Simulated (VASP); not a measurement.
# Ag (P6_3/mmc) in VASP: further runs

Runs on Ag. Level: LDA. Tasks: electric field gradients.

All numbers are computed with VASP 6.6.1; they aren't measurements. Logs are shortened: lines on timing, memory, paths and dates and some standing lists are left out, and cuts for length are marked.

### 1 The cell of the first run

Symmetry: P6_3/mmc, No. 194, hexagonal system. The conventional cell has a = 2.800 Å, b = 2.800 Å, c = 10.000 Å, α = 90.00°, β = 90.00°, γ = 120.00°. Within 3.7 Å of Ag (site symmetry -6m2) lie 12 Ag at 2.80 to 2.98 Å. Ag (site symmetry -3m) has 12 Ag at 2.80 to 2.98 Å within 3.7 Å.

This isn't the form of Ag at room conditions, which is fcc.

### 2 Electric field gradients, LDA (equal xx and yy strain of -3 %)

INCAR reads:

```
PREC     = Accurate       # precision mode
ENCUT    = 400            # plane-wave cutoff, eV
EDIFF    = 1E-8           # SCF threshold, eV
ISMEAR   = -1             # smearing method
SIGMA    = 0.08           # smearing width, eV
LREAL    = F              # projectors in reciprocal space
LASPH    = T              # aspherical terms in the spheres
NELM     = 120            # most SCF steps
ALGO     = Normal         # electronic algorithm
ISIF     = 2              # what is computed and relaxed
LWAVE    = F              # write WAVECAR
LCHARG   = F              # write CHGCAR
LEFG     = T            
NBANDS   = 30             # bands
GGA_COMPAT= F
```

KPOINTS reads:

```
regular mesh
0
Gamma
  14 14 4
```

POSCAR reads:

```
Ag
1.0
    2.7996129413      0.0000000000      0.0000000000
   -1.3998064707      2.4245359280      0.0000000000
    0.0000000000      0.0000000000     10.0000000000
Ag
4
Direct
    0.3333333333      0.6666666667      0.2500000000
    0.6666666667      0.3333333333      0.7500000000
    0.0000000000      0.0000000000      0.0000000000
    0.0000000000      0.0000000000      0.5000000000
```

Potentials or basis: VASP PAW LDA potentials, release 64 (Ag).

The run is started by

```bash
cat potpaw_LDA.64/Ag/POTCAR > POTCAR
mpirun -np 1 vasp_std > vasp.out
```

OUTCAR:

```text
PREC = Accurate
   ENCUT = 400
   EDIFF = 1E-8
   ISMEAR = -1
   LREAL = F
   LASPH = T
   NELM = 120
   ISIF = 2

 ion  position               nearest neighbor table
   1  0.333  0.667  0.250-   3 2.98   4 2.98   3 2.98   4 2.98   3 2.98   4 2.98
   2  0.667  0.333  0.750-   3 2.98   4 2.98   3 2.98   4 2.98   3 2.98   4 2.98
   3  0.000  0.000  0.000-   1 2.98   2 2.98   2 2.98   1 2.98   2 2.98   1 2.98
   4  0.000  0.000  0.500-   1 2.98   2 2.98   2 2.98   1 2.98   2 2.98   1 2.98

  LATTYP: Found a hexagonal cell.
 ALAT       =     2.7996129413
 C/A-ratio  =     3.5719223370

  Lattice vectors:

 A1 = (   2.7996129413,   0.0000000000,   0.0000000000)
 A2 = (  -1.3998064707,   2.4245359280,   0.0000000000)
 A3 = (   0.0000000000,   0.0000000000,  10.0000000000)

Analysis of symmetry for initial positions (statically):
=====================================================================
 Subroutine PRICEL returns:
 Original cell was already a primitive cell.

 Routine SETGRP: Setting up the symmetry group for a
 hexagonal supercell.

 Subroutine GETGRP returns: Found 24 space group operations
 (whereof 12 operations were pure point group operations)
 out of a pool of 24 trial point group operations.

The static configuration has the point symmetry D_3d.
 The point group associated with its full space group is D_6h.

Analysis of symmetry for dynamics (positions and initial velocities):
=====================================================================
 Subroutine PRICEL returns:
 Original cell was already a primitive cell.

 Routine SETGRP: Setting up the symmetry group for a
 hexagonal supercell.

 Subroutine GETGRP returns: Found 24 space group operations
 (whereof 12 operations were pure point group operations)
 out of a pool of 24 trial point group operations.

The dynamic configuration has the point symmetry D_3d.
 The point group associated with its full space group is D_6h.

 Subroutine INISYM returns: Found 24 space group operations
 (whereof 12 operations are pure point group operations),
 and found     1 'primitive' translations

----------------------------------------------------------------------------------------

                                     Primitive cell

  volume of cell :      67.8776

[... 136 lines left out ...]

  energy without entropy =      -14.90789947  energy(sigma->0) =      -14.92168501

 E-fermi :   8.2346     XC(G=0): -12.6043

 val. band max:        8.2307631030   @ k =   0.4286  -0.0000   0.0000
 cond. band min:       8.2447814112   @ k =   0.4286   0.0714   0.2500
 fundamental gap:      0.0140183082
 Fermi energy:         8.2346012704

 k-point     1 :       0.0000    0.0000    0.0000
  band No.  band energies     occupation
      1       0.3460      2.00000
      2       1.4940      2.00000
      3       1.4982      2.00000
      4       1.6540      2.00000
      5       3.0439      2.00000
      6       3.4376      2.00000
[... 781 lines left out ...]
     29      15.1602      0.00000
     30      17.2110      0.00000

 [... further k-points ...]

------------------------ aborting loop because EDIFF is reached ----------------------------------------

  FORCE on cell =-STRESS in cart. coord.  units (eV):
  Direction    XX          YY          ZZ          XY          YZ          ZX
  --------------------------------------------------------------------------------------
  -------------------------------------------------------------------------------------
  Total       -1.2441413     -1.2441413     -4.8266370      0.0000000      0.0000000      0.0000000
  in kB      -29.3665994    -29.3665994   -113.9275102      0.0000000      0.0000000      0.0000000
  external PRESSURE =     -57.5535697 kB  Pullay stress =       0.0000000 kB

 VOLUME and BASIS-vectors are now :
 -----------------------------------------------------------------------------
  energy-cutoff  :      400.00
  volume of cell :       67.88
      direct lattice vectors                 reciprocal lattice vectors
     2.799612941  0.000000000  0.000000000     0.357192234  0.206225032  0.000000000
    -1.399806471  2.424535928  0.000000000     0.000000000  0.412450065  0.000000000
     0.000000000  0.000000000 10.000000000     0.000000000  0.000000000  0.100000000

 POSITION                                       TOTAL-FORCE (eV/Angst)
 -----------------------------------------------------------------------------------
     -0.00000      1.61636      2.50000        -0.000000      0.000000      0.000000
      1.39981      0.80818      7.50000        -0.000000     -0.000000      0.000000
      0.00000      0.00000      0.00000         0.000000      0.000000      0.000000
      0.00000      0.00000      5.00000         0.000000      0.000000      0.000000
 -----------------------------------------------------------------------------------
    total drift:                                0.000000     -0.000000      0.000000

  FREE ENERGIE OF THE ION-ELECTRON SYSTEM (eV)
  ---------------------------------------------------
  free  energy   TOTEN  =       -14.9354705412 eV

  energy  without entropy=      -14.9078994696  energy(sigma->0) =      -14.92168501

 Electric field gradients (V/A^2)
---------------------------------------------------------------------
 ion       V_xx      V_yy      V_zz      V_xy      V_xz      V_yz
---------------------------------------------------------------------
   1     -11.335   -11.336    22.671    -0.001     0.000     0.000
   2     -11.335   -11.336    22.671    -0.001     0.000     0.000
   3     -10.571   -10.573    21.144    -0.001    -0.000     0.000
   4     -10.571   -10.573    21.144    -0.001     0.000    -0.000
---------------------------------------------------------------------

 Electric field gradients after diagonalization (V/A^2)
 (convention: |V_zz| > |V_xx| > |V_yy|)
----------------------------------------------------------------------
 ion       V_xx      V_yy      V_zz     asymmetry (V_yy - V_xx)/ V_zz
----------------------------------------------------------------------
   1     -11.337   -11.334    22.671       0.000
   2     -11.337   -11.334    22.671       0.000
   3     -10.574   -10.570    21.144       0.000
   4     -10.574   -10.570    21.144       0.000
----------------------------------------------------------------------

           NMR quadrupolar parameters

 Cq : quadrupolar parameter    Cq=e*Q*V_zz/h
 eta: asymmetry parameters     (V_yy - V_xx)/ V_zz
 Q  : nuclear electric quadrupole moment in mb (millibarn)
----------------------------------------------------------------------
 ion       Cq(MHz)       eta       Q (mb)
----------------------------------------------------------------------
   1       0.055       0.000       1.000
   2       0.055       0.000       1.000
   3       0.051       0.000       1.000
   4       0.051       0.000       1.000
----------------------------------------------------------------------
```

OSZICAR:

```text
N       E                     dE             d eps       ncg     rms          rms(c)
DAV:   1     0.249989928441E+03    0.24999E+03   -0.19398E+04  4392   0.118E+03
DAV:   2    -0.107709426105E+02   -0.26076E+03   -0.24791E+03  4518   0.295E+02
DAV:   3    -0.161718618793E+02   -0.54009E+01   -0.53743E+01  5030   0.481E+01
DAV:   4    -0.161949640722E+02   -0.23102E-01   -0.23100E-01  4638   0.314E+00
DAV:   5    -0.161952048657E+02   -0.24079E-03   -0.24079E-03  4962   0.337E-01    0.113E+01
DAV:   6    -0.149940862700E+02    0.12011E+01   -0.36713E+00  4572   0.157E+01    0.712E+00
DAV:   7    -0.149517862609E+02    0.42300E-01   -0.36348E-02  4842   0.119E+00    0.379E+00
DAV:   8    -0.149354355598E+02    0.16351E-01   -0.24218E-03  4632   0.438E-01    0.125E-01
DAV:   9    -0.149354575192E+02   -0.21959E-04   -0.10160E-04  4914   0.148E-01    0.279E-02
DAV:  10    -0.149354699210E+02   -0.12402E-04   -0.86142E-06  4770   0.191E-02    0.132E-02
DAV:  11    -0.149354705459E+02   -0.62492E-06   -0.21498E-06  4764   0.139E-02    0.169E-03
DAV:  12    -0.149354705407E+02    0.51423E-08   -0.13037E-07  4800   0.601E-03    0.826E-04
DAV:  13    -0.149354705412E+02   -0.46566E-09   -0.12065E-08  2844   0.135E-03
   1 F= -.14935471E+02 E0= -.14921685E+02  d E =-.275711E-01
```

stdout:

```text
POSCAR found type information on POSCAR Ag
 POSCAR found :  1 types and       4 ions
 scaLAPACK will be used
 LDA part: xc-table for (Slater(with rela. corr.)+CA(PZ))
 , standard interpolation
 POSCAR, INCAR and KPOINTS ok, starting setup
 FFT: planning ... GRIDC
 FFT: planning ... GRID_SOFT
 FFT: planning ... GRID
 WAVECAR not read
 entering main loop
ion   1

ion   2

ion   3

ion   4
```

Wall time 90 s (1 thread of Intel Xeon 8481C, shared host); peak memory 0.19 GiB.

Results:

```
Free energy                             : -14.9355 eV
Pressure                                : -5.8 GPa
Band gap on the k mesh                  : zero (bands 22 and 23 overlap by 6.38 eV)
Largest electric field gradient by atom : Ag +22.7, +21.1 (each value once) V/Å²
```

Electric field gradients, principal values (V/Å²):
| atom | least | middle | greatest (by size) |
| --- | --- | --- | --- |
| 1 Ag | -11.334 | -11.337 | 22.671 |
| 2 Ag | -11.334 | -11.337 | 22.671 |
| 3 Ag | -10.570 | -10.574 | 21.144 |
| 4 Ag | -10.570 | -10.574 | 21.144 |

Caveat: the cell differs from its parent crystal (equal xx and yy strain of -3 %); the stress differs along the axes, from -11 to -3 GPa; without QUAD_EFG the Cq values of the log hold for a quadrupole moment of 1 mb, not for the nuclei.

(Part 1 of 2 ends here.)

The gap in the log of VASP goes by the Fermi energy; the results here count the filled bands.